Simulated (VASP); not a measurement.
# Y2SiO (P-4m2) in VASP: relaxation of cell and atoms with PBE

Aim: the relaxation of cell and atoms of Y2SiO with PBE.

All numbers are computed with VASP 6.6.1; they aren't measurements. Logs are shortened: lines on timing, memory, paths and dates and some standing lists are left out, and cuts for length are marked.

### Step 1. The cell of the first run

The structure is tetragonal, space group P-4m2 (No. 115). Conventional cell: a = 4.639 Å, b = 4.639 Å, c = 3.882 Å, α = 90.00°, β = 90.00°, γ = 90.00°. Y (site symmetry 2mm) has 2 O at 2.33 Å and 4 Si at 2.92 to 3.14 Å and 4 Y at 3.30 Å within 3.3 Å. Within 3.9 Å of Si (site symmetry -4m2) lie 8 Y at 2.92 to 3.14 Å and 8 O at 3.81 Å and 2 Si at 3.88 Å. O (site symmetry -4m2) has 4 Y at 2.33 Å within 3.1 Å.

The cell was generated, and may not be a known phase.

### Step 2. Relaxation of cell and atoms, PBE

The input, INCAR:

```
  PREC = Accurate
  ENCUT = 600
  EDIFF = 1E-7
  ISMEAR = 0
  SIGMA = 0.1
  LREAL = False
  LASPH = True
  NELM = 120
  ALGO = Normal
  ISIF = 3
  LWAVE = False
  LCHARG = False
  GGA = PE
  IBRION = 2
  NSW = 100
  EDIFFG = -0.01
  GGA_COMPAT = False
  NELMIN = 4
```

The input, KPOINTS:

```
Automatic mesh
0
Gamma
  10 10 12
```

The input, POSCAR:

```
Y2SiO
1.0
    4.6393120441      0.0000000000      0.0000000000
    0.0000000000      4.6393120441      0.0000000000
    0.0000000000      0.0000000000      3.8820711832
Y Si O
2 1 1
Direct
    0.5000000000      0.0000000000      0.9562615563
    0.0000000000      0.5000000000      0.0437384437
    0.0000000000      0.0000000000      0.5000000000
    0.5000000000      0.5000000000      0.0000000000
```

Potentials or basis: VASP PAW PBE potentials, release 64 (Y_sv, Si, O).

Launch:

```sh
$ cat potpaw_PBE.64/Y_sv/POTCAR potpaw_PBE.64/Si/POTCAR potpaw_PBE.64/O/POTCAR > POTCAR
$ mpirun -np 1 vasp_std > vasp.out
```

OUTCAR:

```text
PREC = Accurate
   ENCUT = 600
   EDIFF = 1E-7
   ISMEAR = 0
   LREAL = False
   LASPH = True
   NELM = 120
   ISIF = 3
   GGA = PE
   IBRION = 2
   NSW = 100
   EDIFFG = -0.01
   NELMIN = 4

 ion  position               nearest neighbor table
   1  0.500  0.000  0.956-   4 2.33   4 2.33   3 2.92   3 2.92   3 3.14   3 3.14   2 3.30   2 3.30
                             2 3.30   2 3.30
   2  0.000  0.500  0.044-   4 2.33   4 2.33   3 2.92   3 2.92   3 3.14   3 3.14   1 3.30   1 3.30
                             1 3.30   1 3.30
   3  0.000  0.000  0.500-   1 2.92   2 2.92   2 2.92   1 2.92   2 3.14   2 3.14   1 3.14   1 3.14

   4  0.500  0.500  0.000-   1 2.33   2 2.33   1 2.33   2 2.33

  LATTYP: Found a simple tetragonal cell.
 ALAT       =     4.6393120441
 C/A-ratio  =     0.8367773382

  Lattice vectors:

 A1 = (   4.6393120441,   0.0000000000,   0.0000000000)
 A2 = (   0.0000000000,   4.6393120441,   0.0000000000)
 A3 = (   0.0000000000,   0.0000000000,   3.8820711832)

Analysis of symmetry for initial positions (statically):
=====================================================================
 Subroutine PRICEL returns:
 Original cell was already a primitive cell.

 Routine SETGRP: Setting up the symmetry group for a
 simple tetragonal supercell.

 Subroutine GETGRP returns: Found  8 space group operations
 (whereof  8 operations were pure point group operations)
 out of a pool of 16 trial point group operations.

The static configuration has the point symmetry D_2d.

Analysis of symmetry for dynamics (positions and initial velocities):
=====================================================================
 Subroutine PRICEL returns:
 Original cell was already a primitive cell.

 Routine SETGRP: Setting up the symmetry group for a
 simple tetragonal supercell.

 Subroutine GETGRP returns: Found  8 space group operations
 (whereof  8 operations were pure point group operations)
 out of a pool of 16 trial point group operations.

The dynamic configuration has the point symmetry D_2d.

 Subroutine INISYM returns: Found  8 space group operations
 (whereof  8 operations are pure point group operations),
 and found     1 'primitive' translations

----------------------------------------------------------------------------------------

                                     Primitive cell

  volume of cell :      83.5547

  direct lattice vectors                    reciprocal lattice vectors
     4.639312044  0.000000000  0.000000000     0.215549200  0.000000000  0.000000000
     0.000000000  4.639312044  0.000000000     0.000000000  0.215549200  0.000000000
     0.000000000  0.000000000  3.882071183     0.000000000  0.000000000  0.257594452

  length of vectors
     4.639312044  4.639312044  3.882071183     0.215549200  0.215549200  0.257594452

  position of ions in fractional coordinates (direct lattice)
     0.500000000  0.000000000  0.956261556
     0.000000000  0.500000000  0.043738444
     0.000000000  0.000000000  0.500000000
     0.500000000  0.500000000  0.000000000

  ion indices of the primitive-cell ions
   primitive index   ion index
                 1           1
                 2           2
                 3           3
                 4           4

----------------------------------------------------------------------------------------

 KPOINTS: Automatic mesh

Automatic generation of k-mesh.
 Grid dimensions read from file:
 generate k-points for:   10   10   12

 Generating k-lattice:

  Cartesian coordinates                     Fractional coordinates (reciprocal lattice)
     0.021554920  0.000000000  0.000000000     0.100000000  0.000000000  0.000000000
     0.000000000  0.021554920  0.000000000     0.000000000  0.100000000  0.000000000
     0.000000000  0.000000000  0.021466204     0.000000000  0.000000000  0.083333333

  Length of vectors
     0.021554920  0.021554920  0.021466204

  Shift w.r.t. Gamma in fractional coordinates (k-lattice)
     0.000000000  0.000000000  0.000000000

 Subroutine IBZKPT returns following result:
 ===========================================

 Found    147 irreducible k-points:

 Following reciprocal coordinates:
            Coordinates               Weight
  0.000000  0.000000  0.000000      1.000000
  0.100000  0.000000  0.000000      4.000000
  0.200000  0.000000  0.000000      4.000000
  0.300000  0.000000  0.000000      4.000000
  0.400000  0.000000  0.000000      4.000000
  0.500000  0.000000  0.000000      2.000000
[... 16 lines left out ...]
  0.100000  0.000000  0.083333      8.000000
  0.200000  0.000000  0.083333      8.000000
 [... further k-points ...]
   k-points           NKPTS =    147   k-points in BZ     NKDIM =    147   number of bands    NBANDS=     20
   number of dos      NEDOS =    301   number of ions     NIONS =      4
   total plane-waves  NPLWV =  51200
   dimension x,y,z NGX =    40 NGY =   40 NGZ =   32
   dimension x,y,z NGXF=    80 NGYF=   80 NGZF=   64
   ions per type =               2   1   1
   NGX,Y,Z   is equivalent  to a cutoff of  14.33, 14.33, 13.70 a.u.
   NGXF,Y,Z  is equivalent  to a cutoff of  28.67, 28.67, 27.41 a.u.
 SYSTEM =  unknown system
   PREC   = accura    normal or accurate (medium, high low for compatibility)
   ISTART =      0    job   : 0-new  1-cont  2-samecut
   ICHARG =      2    charge: 1-file 2-atom 10-const
   ISPIN  =      1    spin polarized calculation?
   LNONCOLLINEAR =      F non collinear calculations
   LSORBIT =      F    spin-orbit coupling
   LASPH  =      T    aspherical Exc in radial PAW
   ENCUT  =  600.0 eV  44.10 Ry    6.64 a.u.   9.27  9.27  7.75*2*pi/ulx,y,z
   NELM   =    120;   NELMIN=  4; NELMDL= -5     # of ELM steps
   EDIFF  = 0.1E-06   stopping-criterion for ELM
   LREAL  =      F    real-space projection
   EDIFFG = -.1E-01   stopping-criterion for IOM
   NSW    =    100    number of steps for IOM
   IBRION =      2    ionic relax: 0-MD 1-quasi-New 2-CG
   NFREE  =      1    steps in history (QN), initial steepest desc. (CG)
   ISIF   =      3    stress and relaxation
   ISYM   =      2    0-nonsym 1-usesym 2-fastsym
   POTIM  = 0.5000    time-step for ionic-motion
   TEBEG  =    0.0;   TEEND  =   0.0 temperature during run
   PSTRESS=    0.0 pullay stress
   NELECT =      32.0000    total number of electrons
   NUPDOWN=      -1.0000    fix difference up-down
   EMIN   =  10.00;   EMAX   =-10.00  energy-range for DOS
   EFERMI =   0.00;   METHOD = LEGACY
   ISMEAR =     0;   SIGMA  =   0.10  broadening in eV -4-tet -1-fermi 0-gaus
   EFERMI_NEDOS =   21; number of points for ismear=-14 and -15
   IALGO  =     38    algorithm
   IMIX   =      4    mixing-type and parameters
     AMIX     =   0.40;   BMIX     =  1.00
     AMIX_MAG =   1.60;   BMIX_MAG =  1.00
  volume/ion in A,a.u.               =      20.89       140.96
  Fermi-wavevector in a.u.,A,eV,Ry     =   1.188871  2.246640 19.230657  1.413413
  Thomas-Fermi vector in A             =   2.324991
   LORBIT       =      0    0 simple, 1 ext, 2 COOP (PROOUT), +10 PAW based schemes
   GGA     = PE    functional components
   LHFCALC =     F    Hartree Fock is set to
   AEXX    =    0.0000 exact exchange contribution
   IVDW    =     0    specifies the selected vdW correction
   LEPSILON=     F    determine dielectric tensor
   LRPA    =     F    only Hartree local field effects (RPA)
 conjugate gradient relaxation of ions
 non-spin polarized calculation
 Gauss-broadening in eV      SIGMA  =   0.10
  energy-cutoff  :      600.00
  volume of cell :       83.55
 maximum number of plane-waves:      2832
 NGX is ok and might be reduce to    40
   NGX = 19   NGY = 19   NGZ = 15

--------------------------------------- Ionic step        1  -------------------------------------------

 number of electron      32.0000002 magnetization

 Free energy of the ion-electron system (eV)
  ---------------------------------------------------
  ext. energy  EPLUGINS =         0.00000000
  ---------------------------------------------------
  free energy    TOTEN  =       -30.29732461 eV

  energy without entropy =      -30.29652355  energy(sigma->0) =      -30.29692408

------------------------ aborting loop because EDIFF is reached ----------------------------------------

  FORCE on cell =-STRESS in cart. coord.  units (eV):
  Direction    XX          YY          ZZ          XY          YZ          ZX
  --------------------------------------------------------------------------------------
  -------------------------------------------------------------------------------------
  Total        0.0786679      0.0786679     -0.3384622      0.0000000      0.0000000     -0.0000000
  in kB        1.5084729      1.5084729     -6.4900798      0.0000000      0.0000000     -0.0000000
  external PRESSURE =      -1.1577113 kB  Pullay stress =       0.0000000 kB

 VOLUME and BASIS-vectors are now :
 -----------------------------------------------------------------------------
  energy-cutoff  :      600.00
  volume of cell :       83.55
      direct lattice vectors                 reciprocal lattice vectors
     4.639312044  0.000000000  0.000000000     0.215549200  0.000000000  0.000000000
     0.000000000  4.639312044  0.000000000     0.000000000  0.215549200  0.000000000
     0.000000000  0.000000000  3.882071183     0.000000000  0.000000000  0.257594452
[... 115 lines left out ...]
 POSITION                                       TOTAL-FORCE (eV/Angst)
 -----------------------------------------------------------------------------------
      2.32290      0.00000      3.68972         0.000000      0.000000      0.010695
      0.00000      2.32290      0.16899        -0.000000      0.000000     -0.010695
      0.00000      0.00000      1.92936         0.000000      0.000000      0.000000
      2.32290      2.32290     -0.00000         0.000000     -0.000000      0.000000
 -----------------------------------------------------------------------------------
    total drift:                                0.000000      0.000000     -0.000000

  FREE ENERGIE OF THE ION-ELECTRON SYSTEM (eV)
  ---------------------------------------------------
  free  energy   TOTEN  =       -30.2984872755 eV

  energy  without entropy=      -30.2977505325  energy(sigma->0) =      -30.29811890

--------------------------------------- Ionic step        5  -------------------------------------------

 number of electron      32.0000003 magnetization

 Free energy of the ion-electron system (eV)
  ---------------------------------------------------
  ext. energy  EPLUGINS =         0.00000000
  ---------------------------------------------------
  free energy    TOTEN  =       -30.29849911 eV

  energy without entropy =      -30.29776081  energy(sigma->0) =      -30.29812996

 E-fermi :   4.0310     XC(G=0):  -9.9437

 val. band max:        4.0039700688   @ k =   0.0000   0.0000   0.0833
 cond. band min:       4.0424321605   @ k =   0.2000   0.2000   0.0000
 fundamental gap:      0.0384620917
 Fermi energy:         4.0309553828

 k-point     1 :       0.0000    0.0000    0.0000
  band No.  band energies     occupation
      1     -38.4124      2.00000
      2     -38.2859      2.00000
      3     -18.7230      2.00000
      4     -18.7230      2.00000
      5     -18.3220      2.00000
      6     -18.1999      2.00000
[... 12 lines left out ...]
     19       5.8085      0.00000
     20       6.0108      0.00000
[... 507 lines left out ...]
 k-point    24 :       0.2000    0.0000    0.0833
  band No.  band energies     occupation
      1     -38.3994      2.00000
      2     -38.2971      2.00000
      3     -18.7355      2.00000
      4     -18.6688      2.00000
      5     -18.3192      2.00000
      6     -18.2892      2.00000
[... 12 lines left out ...]
     19       5.9703      0.00000
     20       6.5450      0.00000

 [... further k-points ...]

------------------------ aborting loop because EDIFF is reached ----------------------------------------

  FORCE on cell =-STRESS in cart. coord.  units (eV):
  Direction    XX          YY          ZZ          XY          YZ          ZX
  --------------------------------------------------------------------------------------
  -------------------------------------------------------------------------------------
  Total        0.0313826      0.0313826      0.0140032      0.0000000      0.0000000      0.0000000
  in kB        0.6043416      0.6043416      0.2696632      0.0000000      0.0000000      0.0000000
  external PRESSURE =       0.4927821 kB  Pullay stress =       0.0000000 kB

 VOLUME and BASIS-vectors are now :
 -----------------------------------------------------------------------------
  energy-cutoff  :      600.00
  volume of cell :       83.20
      direct lattice vectors                 reciprocal lattice vectors
     4.644093415  0.000000000 -0.000000000     0.215327279  0.000000000 -0.000000000
     0.000000000  4.644093415  0.000000000     0.000000000  0.215327279  0.000000000
     0.000000000  0.000000000  3.857578573     0.000000000  0.000000000  0.259229976

 POSITION                                       TOTAL-FORCE (eV/Angst)
 -----------------------------------------------------------------------------------
      2.32205      0.00000      3.68920         0.000000     -0.000000      0.009666
      4.64409      2.32205      0.16838        -0.000000     -0.000000     -0.009666
      0.00000      0.00000      1.92879         0.000000     -0.000000      0.000000
      2.32205      2.32205     -0.00000        -0.000000      0.000000      0.000000
 -----------------------------------------------------------------------------------
    total drift:                                0.000000      0.000000     -0.000000

  FREE ENERGIE OF THE ION-ELECTRON SYSTEM (eV)
  ---------------------------------------------------
  free  energy   TOTEN  =       -30.2984991073 eV

  energy  without entropy=      -30.2977608068  energy(sigma->0) =      -30.29812996

 reached required accuracy - stopping structural energy minimisation
```

Run time: 19 min. Hardware: 1 thread of Oxide Virtual Turin-like, shared host; peak memory 0.45 GiB.

Results:

```yaml
Free_energy: -30.2985 eV
Relaxed_volume: 20.80 Å³/atom
Relaxed_cell: a = 4.644 Å, b = 4.644 Å, c = 3.858 Å, α = 90.00°, β = 90.00°, γ = 90.00°
Space_group_after_relaxing_to_0.1_Å: P-4m2 (No. 115)
Energy_gained_by_relaxing: 0.3 meV/atom
Ionic_steps: 5
Pressure_after_relaxing: 0.0 GPa
Largest_force_after_relaxing: 0.010 eV/Å
Band_gap_on_the_k_mesh: zero (bands 16 and 17 overlap by 0.32 eV)
```

Forces in eV/Å, atoms in the order of the input:
```
Y    0.000  0.000  0.010
Y    0.000  0.000 -0.010
Si   0.000  0.000  0.000
O    0.000  0.000  0.000
```

Step by step:
| step | energy change (eV) | largest force (eV/Å) | pressure (GPa) | volume (Å³) |
| --- | --- | --- | --- | --- |
| 1 | 0.0000 | 0.0031 | -0.12 | 83.55 |
| 2 | -0.0010 | 0.0064 | -0.07 | 83.37 |
| 3 | -0.0012 | 0.0100 | -0.05 | 83.30 |
| 4 | -0.0012 | 0.0107 | -0.05 | 83.28 |
| 5 | -0.0012 | 0.0097 | 0.05 | 83.20 |

Final structure:
```yaml
crystal:
  lattice:
    - [4.64409, 0.00000, 0.00000]
    - [0.00000, 4.64409, 0.00000]
    - [0.00000, 0.00000, 3.85758]
  atoms:
    - { symbol: Y, position: [0.50000, 0.00000, 0.95635] }
    - { symbol: Y, position: [0.00000, 0.50000, 0.04365] }
    - { symbol: Si, position: [0.00000, 0.00000, 0.50000] }
    - { symbol: O, position: [0.50000, 0.50000, 0.00000] }
```

Levels at points of the mesh, in eV from the Fermi level:
| k point | band 14 | band 15 | band 16 | band 17 | band 18 | band 19 |
| --- | --- | --- | --- | --- | --- | --- |
| (0.00, 0.00, 0.00) | -0.69 | -0.14 | 0.27 | 0.27 | 0.58 | 1.78 |
| (0.50, 0.00, 0.00) | -2.65 | -0.45 | -0.45 | 0.82 | 2.13 | 2.25 |
| (0.50, 0.50, 0.00) | -2.49 | -2.49 | -0.91 | 1.48 | 1.48 | 2.89 |
| (0.00, 0.00, 0.50) | -3.13 | -1.79 | -1.79 | 0.29 | 3.22 | 3.22 |
| (0.50, 0.00, 0.50) | -2.77 | -1.41 | -0.25 | 1.64 | 1.93 | 1.98 |
| (0.50, 0.50, 0.50) | -1.43 | -0.52 | -0.52 | 0.81 | 0.81 | 2.31 |

Caveat: semilocal functionals underestimate gaps, and a narrow one can read as zero.

The gap in the log of VASP goes by the Fermi energy; the results here count the filled bands.